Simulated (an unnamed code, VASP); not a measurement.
## GeBiO4: VASP beside the unnamed code

INCAR

```
PREC = Accurate
ENCUT = 910
EDIFF = 1E-7
ISMEAR = 0
SIGMA = 0.1
LREAL = False
LASPH = True
NELM = 120
ALGO = Normal
ISIF = 3
LWAVE = False
LCHARG = False
GGA = PE
IBRION = 2
NSW = 90
EDIFFG = -0.04
GGA_COMPAT = False
NELMIN = 4
```

Contents of KPOINTS:

```
regular mesh
0
Gamma
  4 4 4
```

The input POSCAR:

```
GeBiO4
1.0
    2.5307328500     -4.2490094900      0.0000000000
    2.5307328500      4.2490094900      0.0000000000
    0.0000000000      0.0000000000      4.0370788600
Ge Bi O
1 1 4
Direct
    0.0000000000      0.0000000000      0.5000000000
    0.5000000000      0.5000000000      0.0000000000
    0.1683163000      0.8316837000      0.0000000000
    0.8316837000      0.1683163000      0.0000000000
    0.0000000000      0.5000000000      0.5000000000
    0.5000000000      0.0000000000      0.5000000000
```

Input for the unnamed code:

```yaml
crystal:
  lattice:
    - [2.53073285, -4.24900949, 0.0]
    - [2.53073285, 4.24900949, 0.0]
    - [0.0, 0.0, 4.03707886]
  atoms:
    - { symbol: Ge, position: [0.0, 0.0, 0.5] }
    - { symbol: Bi, position: [0.5, 0.5, 0.0] }
    - { symbol: O, position: [0.1683163, 0.8316837, 0.0] }
    - { symbol: O, position: [0.8316837, 0.1683163, 0.0] }
    - { symbol: O, position: [0.0, 0.5, 0.5] }
    - { symbol: O, position: [0.5, 0.0, 0.5] }
basis:
  ecutwfc: 420
kpoints:
  mp_grid: { grid: [4, 4, 4] }
hamiltonian:
  xc: pbe
scf:
  occupations: { method: gaussian, width: 0.1 }
  lower_state_search: "off"
output:
  forces: true
  stress: true
  eigenvalues: true
relax:
  adjacent_minimum: "off"
  f_tol: 0.04
  max_steps: 70
  cell: { stress_tol: 0.4 }
```

Change from the starting cell: species swapped into the GdAlNi4 type (Cmmm, No. 65).

Alike in both runs: task relaxation of cell and atoms; functional PBE; k mesh 4 × 4 × 4; occupations gaussian, width 0.1 eV; no spin polarisation.

```csv
,VASP,unnamed code
version,VASP 6.6.1,unnamed code
potentials or method,"VASP PAW PBE potentials, release 64 (Ge_d, Bi_d, O_h), cutoff 910 eV","scalar-relativistic, plane waves, PAW"
valence electrons in the cell,53,53
```

The unnamed code gave:

| Property | Result |
| --- | --- |
| gap on the k mesh at the Fermi level, each at its own relaxed structure (eV) | none |
| relaxed volume (Å³/atom) | 12.39 |
| relaxed length of the cell vector where the two differ most in proportion (Å) | 4.760 |

Q: What did VASP give for the same quantities?

A: gap on the k mesh at the Fermi level, each at its own relaxed structure (eV): none; relaxed volume (Å³/atom): 11.97; relaxed length of the cell vector where the two differ most in proportion (Å): 4.535.

A gap of «none» marks a metal or a gap that the smearing closes.

The k mesh is coarse, so the values compare programs but aren't converged. Neither program's run includes spin-orbit coupling. Noted on VASP's run: the cutoff is under 1.25 times that of the potentials, so the pressure is a little rough; the volume moved by over 15 %.

How long it took:

- unnamed code: 77 s of wall time on 1 thread of an Arm Neoverse V1, started by `dft run input.yaml --threads 1 --pin off --max-ram 2560MiB --backend cpu --events-out ev --progress --plain --runs-dir out`.

Each time is that of a single run on a shared host, so it is rough. The unnamed code's time covers its whole relaxation, of 19 steps. The unnamed code was a development build. These times show the scale of the cost.
